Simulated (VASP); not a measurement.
# HfSi (F-43m) in VASP: single point with LDA

Aim: the single point of HfSi with LDA.

Everything below comes from runs of VASP 6.6.1. Logs are shortened: lines on timing, memory, paths and dates and some standing lists are left out, and cuts for length are marked.

## 1. The cell of the first run

It takes space group F-43m (No. 216, cubic). The conventional cell has a = 5.926 Å, b = 5.926 Å, c = 5.926 Å, α = 90.00°, β = 90.00°, γ = 90.00°. Hf (site symmetry -43m) has 4 Si at 2.57 Å within 3.4 Å. Si (site symmetry -43m) has 4 Hf at 2.57 Å within 3.4 Å.

## 2. Single point, LDA (26.01 Å³/atom)

INCAR

```
SYSTEM = HfSi
PREC = Accurate
ENCUT = 500
EDIFF = 1E-6
ISMEAR = -1
SIGMA = 0.15
LREAL = .FALSE.
LASPH = .TRUE.
NELM = 120
ALGO = Normal
ISIF = 2
LWAVE = .FALSE.
LCHARG = .FALSE.
NBANDS = 14
GGA_COMPAT = .FALSE.
```

KPOINTS

```
Automatic mesh
0
G
  10 10 10
  0 0 0
```

POSCAR

```
HfSi
1.0
    0.0000000000      2.9628000000      2.9628000000
    2.9628000000      0.0000000000      2.9628000000
    2.9628000000      2.9628000000      0.0000000000
Hf Si
1 1
Direct
    0.0000000000      0.0000000000      0.0000000000
    0.2500000000      0.2500000000      0.2500000000
```

Potentials or basis: VASP PAW LDA potentials, release 64 (Hf_pv, Si).

On the command line:

```console
$ cat potpaw_LDA.64/Hf_pv/POTCAR potpaw_LDA.64/Si/POTCAR > POTCAR
$ mpirun -np 1 vasp_std > vasp.out
```

OUTCAR:

```text
SYSTEM = HfSi
   PREC = Accurate
   ENCUT = 500
   EDIFF = 1E-6
   ISMEAR = -1
   LREAL = .FALSE.
   LASPH = .TRUE.
   NELM = 120
   ISIF = 2

 ion  position               nearest neighbor table
   1  0.000  0.000  0.000-   2 2.57   2 2.57   2 2.57   2 2.57
   2  0.250  0.250  0.250-   1 2.57   1 2.57   1 2.57   1 2.57

  LATTYP: Found a face centered cubic cell.
 ALAT       =     5.9256000000

  Lattice vectors:

 A1 = (   0.0000000000,   2.9628000000,   2.9628000000)
 A2 = (   2.9628000000,   0.0000000000,   2.9628000000)
 A3 = (   2.9628000000,   2.9628000000,   0.0000000000)

Analysis of symmetry for initial positions (statically):
=====================================================================
 Subroutine PRICEL returns:
 Original cell was already a primitive cell.

 Routine SETGRP: Setting up the symmetry group for a
 face centered cubic supercell.

 Subroutine GETGRP returns: Found 24 space group operations
 (whereof 24 operations were pure point group operations)
 out of a pool of 48 trial point group operations.

The static configuration has the point symmetry T_d .

Analysis of symmetry for dynamics (positions and initial velocities):
=====================================================================
 Subroutine PRICEL returns:
 Original cell was already a primitive cell.

 Routine SETGRP: Setting up the symmetry group for a
 face centered cubic supercell.

 Subroutine GETGRP returns: Found 24 space group operations
 (whereof 24 operations were pure point group operations)
 out of a pool of 48 trial point group operations.

The dynamic configuration has the point symmetry T_d .

 Subroutine INISYM returns: Found 24 space group operations
 (whereof 24 operations are pure point group operations),
 and found     1 'primitive' translations

----------------------------------------------------------------------------------------

                                     Primitive cell

  volume of cell :      52.0160

  direct lattice vectors                    reciprocal lattice vectors
     0.000000000  2.962800000  2.962800000    -0.168759282  0.168759282  0.168759282
     2.962800000  0.000000000  2.962800000     0.168759282 -0.168759282  0.168759282
     2.962800000  2.962800000  0.000000000     0.168759282  0.168759282 -0.168759282

  length of vectors
     4.190031943  4.190031943  4.190031943     0.292299650  0.292299650  0.292299650

  position of ions in fractional coordinates (direct lattice)
     0.000000000  0.000000000  0.000000000
     0.250000000  0.250000000  0.250000000

  ion indices of the primitive-cell ions
   primitive index   ion index
                 1           1
                 2           2

----------------------------------------------------------------------------------------

 KPOINTS: Automatic mesh

Automatic generation of k-mesh.
 Grid dimensions read from file:
 generate k-points for:   10   10   10

 Generating k-lattice:

  Cartesian coordinates                     Fractional coordinates (reciprocal lattice)
    -0.016875928  0.016875928  0.016875928     0.100000000  0.000000000  0.000000000
     0.016875928 -0.016875928  0.016875928     0.000000000  0.100000000  0.000000000
     0.016875928  0.016875928 -0.016875928     0.000000000  0.000000000  0.100000000

  Length of vectors
     0.029229965  0.029229965  0.029229965

  Shift w.r.t. Gamma in fractional coordinates (k-lattice)
     0.000000000  0.000000000  0.000000000

 Subroutine IBZKPT returns following result:
 ===========================================

 Found     47 irreducible k-points:

 Following reciprocal coordinates:
            Coordinates               Weight
  0.000000  0.000000  0.000000      1.000000
  0.100000  0.000000  0.000000      8.000000
  0.200000  0.000000  0.000000      8.000000
  0.300000  0.000000  0.000000      8.000000
  0.400000  0.000000  0.000000      8.000000
  0.500000  0.000000  0.000000      4.000000
[... 16 lines left out ...]
  0.300000  0.300000  0.000000      6.000000
  0.400000  0.300000  0.000000     24.000000
 [... further k-points ...]
   k-points           NKPTS =     47   k-points in BZ     NKDIM =     47   number of bands    NBANDS=     14
   number of dos      NEDOS =    301   number of ions     NIONS =      2
   total plane-waves  NPLWV =  32768
   dimension x,y,z NGX =    32 NGY =   32 NGZ =   32
   dimension x,y,z NGXF=    64 NGYF=   64 NGZF=   64
   ions per type =               1   1
   NGX,Y,Z   is equivalent  to a cutoff of  12.70, 12.70, 12.70 a.u.
   NGXF,Y,Z  is equivalent  to a cutoff of  25.39, 25.39, 25.39 a.u.
 SYSTEM =  HfSi
   PREC   = accura    normal or accurate (medium, high low for compatibility)
   ISTART =      0    job   : 0-new  1-cont  2-samecut
   ICHARG =      2    charge: 1-file 2-atom 10-const
   ISPIN  =      1    spin polarized calculation?
   LNONCOLLINEAR =      F non collinear calculations
   LSORBIT =      F    spin-orbit coupling
   LASPH  =      T    aspherical Exc in radial PAW
   ENCUT  =  500.0 eV  36.75 Ry    6.06 a.u.   7.64  7.64  7.64*2*pi/ulx,y,z
   NELM   =    120;   NELMIN=  2; NELMDL= -5     # of ELM steps
   EDIFF  = 0.1E-05   stopping-criterion for ELM
   LREAL  =      F    real-space projection
   EDIFFG = 0.1E-04   stopping-criterion for IOM
   NSW    =      0    number of steps for IOM
   IBRION =     -1    ionic relax: 0-MD 1-quasi-New 2-CG
   NFREE  =      0    steps in history (QN), initial steepest desc. (CG)
   ISIF   =      2    stress and relaxation
   ISYM   =      2    0-nonsym 1-usesym 2-fastsym
   POTIM  = 0.5000    time-step for ionic-motion
   TEBEG  =    0.0;   TEEND  =   0.0 temperature during run
   PSTRESS=    0.0 pullay stress
   NELECT =      14.0000    total number of electrons
   NUPDOWN=      -1.0000    fix difference up-down
   EMIN   =  10.00;   EMAX   =-10.00  energy-range for DOS
   EFERMI =   0.00;   METHOD = LEGACY
   ISMEAR =    -1;   SIGMA  =   0.15  broadening in eV -4-tet -1-fermi 0-gaus
   EFERMI_NEDOS =   21; number of points for ismear=-14 and -15
   IALGO  =     38    algorithm
   IMIX   =      4    mixing-type and parameters
     AMIX     =   0.40;   BMIX     =  1.00
     AMIX_MAG =   1.60;   BMIX_MAG =  1.00
  volume/ion in A,a.u.               =      26.01       175.51
  Fermi-wavevector in a.u.,A,eV,Ry     =   1.056992  1.997426 15.200875  1.117233
  Thomas-Fermi vector in A             =   2.192249
   LORBIT       =      0    0 simple, 1 ext, 2 COOP (PROOUT), +10 PAW based schemes
   GGA     = CA    functional components
   LHFCALC =     F    Hartree Fock is set to
   AEXX    =    0.0000 exact exchange contribution
   IVDW    =     0    specifies the selected vdW correction
   LEPSILON=     F    determine dielectric tensor
   LRPA    =     F    only Hartree local field effects (RPA)
 non-spin polarized calculation
  energy-cutoff  :      500.00
  volume of cell :       52.02
 maximum number of plane-waves:      1363
   NGX = 15   NGY = 15   NGZ = 15

 number of electron      13.9999999 magnetization

 Free energy of the ion-electron system (eV)
  ---------------------------------------------------
  ext. energy  EPLUGINS =         0.00000000
  ---------------------------------------------------
  free energy    TOTEN  =       -15.45321859 eV

  energy without entropy =      -15.36337397  energy(sigma->0) =      -15.40829628

 E-fermi :   3.0205     XC(G=0):  -9.6052

 val. band max:        2.9593159662   @ k =   0.4000   0.4000   0.0000
 cond. band min:       3.0429946994   @ k =   0.5000   0.5000   0.0000
 fundamental gap:      0.0836787332
 Fermi energy:         3.0205159791

 k-point     1 :       0.0000    0.0000    0.0000
  band No.  band energies     occupation
      1     -27.5889      2.00000
      2     -27.5889      2.00000
      3     -27.5889      2.00000
      4      -5.3792      2.00000
      5       1.6311      1.99981
      6       1.6311      1.99981
      7       1.6311      1.99981
      8       4.6326      0.00004
      9       4.6326      0.00004
     10       7.2591      0.00000
     11      10.0205      0.00000
     12      10.0205      0.00000
     13      10.0205      0.00000
     14      11.8378      0.00000

 k-point     2 :       0.1000    0.0000    0.0000
  band No.  band energies     occupation
      1     -27.5935      2.00000
      2     -27.5896      2.00000
      3     -27.5896      2.00000
      4      -5.2602      2.00000
      5       1.4440      1.99995
      6       1.6857      1.99973
      7       1.6857      1.99973
      8       4.5768      0.00006
      9       4.5768      0.00006
     10       7.6087      0.00000
     11       9.4037      0.00000
     12      10.1380      0.00000
     13      10.1380      0.00000
     14      11.3672      0.00000

 k-point     3 :       0.2000    0.0000    0.0000
  band No.  band energies     occupation
      1     -27.6057      2.00000
      2     -27.5915      2.00000
      3     -27.5915      2.00000
      4      -4.9267      2.00000
      5       1.0241      2.00000
      6       1.8143      1.99936
      7       1.8143      1.99936
      8       4.5112      0.00010
      9       4.5112      0.00010
     10       7.8117      0.00000
     11       8.5967      0.00000
     12       9.9561      0.00000
     13       9.9561      0.00000
     14      10.7832      0.00000

 k-point     4 :       0.3000    0.0000    0.0000
  band No.  band energies     occupation
      1     -27.6206      2.00000
      2     -27.5938      2.00000
      3     -27.5938      2.00000
      4      -4.4577      2.00000
      5       0.5903      2.00000
      6       1.9306      1.99860
      7       1.9306      1.99860
      8       4.6224      0.00005
      9       4.6224      0.00005
     10       6.4186      0.00000
     11       8.8394      0.00000
     12       9.1052      0.00000
     13       9.1052      0.00000
     14      11.2806      0.00000

 k-point     5 :       0.4000    0.0000    0.0000
  band No.  band energies     occupation
      1     -27.6327      2.00000
      2     -27.5956      2.00000
      3     -27.5956      2.00000
      4      -4.0121      2.00000
      5       0.2751      2.00000
      6       1.9796      1.99806
      7       1.9796      1.99806
      8       4.9509      0.00001
      9       4.9509      0.00001
     10       5.3184      0.00000
     11       8.1758      0.00000
[... 276 lines left out ...]
 k-point    22 :      -0.2000    0.2000    0.0000
  band No.  band energies     occupation
      1     -27.6187      2.00000
      2     -27.6026      2.00000
      3     -27.5937      2.00000
      4      -4.2890      2.00000
      5       0.6253      2.00000
      6       1.6926      1.99971
      7       2.0962      1.99579
      8       4.1341      0.00119
      9       5.0512      0.00000
     10       6.0497      0.00000
     11       8.1163      0.00000
     12       9.8573      0.00000
     13       9.9443      0.00000
     14      10.4899      0.00000

 k-point    23 :       0.3000    0.3000    0.0000
  band No.  band energies     occupation
      1     -27.6202      2.00000
      2     -27.6008      2.00000
      3     -27.6008      2.00000
      4      -4.1184      2.00000
      5       0.2618      2.00000
      6       2.3466      1.97787
      7       2.3466      1.97787
      8       3.2383      0.37936
      9       5.3309      0.00000
     10       6.8044      0.00000
     11       7.5520      0.00000
     12       7.5520      0.00000
     13      10.3199      0.00000
     14      11.3011      0.00000

 k-point    24 :       0.4000    0.3000    0.0000
  band No.  band energies     occupation
      1     -27.6270      2.00000
      2     -27.6043      2.00000
      3     -27.6029      2.00000
      4      -3.7457      2.00000
      5       0.0758      2.00000
      6       2.2953      1.98422
      7       2.5353      1.92425
      8       3.3445      0.20684
      9       5.4855      0.00000
     10       5.5297      0.00000
     11       7.0389      0.00000
     12       7.4273      0.00000
     13      10.9736      0.00000
     14      11.6420      0.00000

 [... further k-points ...]

------------------------ aborting loop because EDIFF is reached ----------------------------------------

  FORCE on cell =-STRESS in cart. coord.  units (eV):
  Direction    XX          YY          ZZ          XY          YZ          ZX
  --------------------------------------------------------------------------------------
  -------------------------------------------------------------------------------------
  Total        0.0225064      0.0225064      0.0225064      0.0000000      0.0000000      0.0000000
  in kB        0.6932323      0.6932323      0.6932323      0.0000000      0.0000000      0.0000000
  external PRESSURE =       0.6932323 kB  Pullay stress =       0.0000000 kB

 VOLUME and BASIS-vectors are now :
 -----------------------------------------------------------------------------
  energy-cutoff  :      500.00
  volume of cell :       52.02
      direct lattice vectors                 reciprocal lattice vectors
     0.000000000  2.962800000  2.962800000    -0.168759282  0.168759282  0.168759282
     2.962800000  0.000000000  2.962800000     0.168759282 -0.168759282  0.168759282
     2.962800000  2.962800000  0.000000000     0.168759282  0.168759282 -0.168759282

 POSITION                                       TOTAL-FORCE (eV/Angst)
 -----------------------------------------------------------------------------------
      0.00000      0.00000      0.00000         0.000000      0.000000      0.000000
      1.48140      1.48140      1.48140        -0.000000     -0.000000     -0.000000
 -----------------------------------------------------------------------------------
    total drift:                                0.000000      0.000000      0.000000

  FREE ENERGIE OF THE ION-ELECTRON SYSTEM (eV)
  ---------------------------------------------------
  free  energy   TOTEN  =       -15.4532185925 eV

  energy  without entropy=      -15.3633739664  energy(sigma->0) =      -15.40829628
```

It took 20 s on 1 thread of Intel Xeon (Emerald Rapids), shared host; peak memory 0.17 GiB.

What came out:

- Free energy: -15.4532 eV
- Pressure: 0.1 GPa
- Band gap on the k mesh: zero (bands 7 and 8 overlap by 0.08 eV)

Levels at points of the mesh, in eV from the Fermi level:
```
           k point  band 4  band 5  band 6  band 7  band 8  band 9  band 10  band 11
(0.00, 0.00, 0.00)   -8.40   -1.39   -1.39   -1.39    1.61    1.61     4.24     7.00
(0.50, 0.00, 0.00)   -6.84   -2.86   -1.03   -1.03    1.88    2.16     2.16     4.71
(0.50, 0.50, 0.00)   -6.19   -3.36   -0.07    0.02    0.02    1.49     2.78     3.05
```

Caveat: spin-orbit coupling is left out, which moves the levels of the heavy elements.

The gap in the log of VASP goes by the Fermi energy; the results here count the filled bands.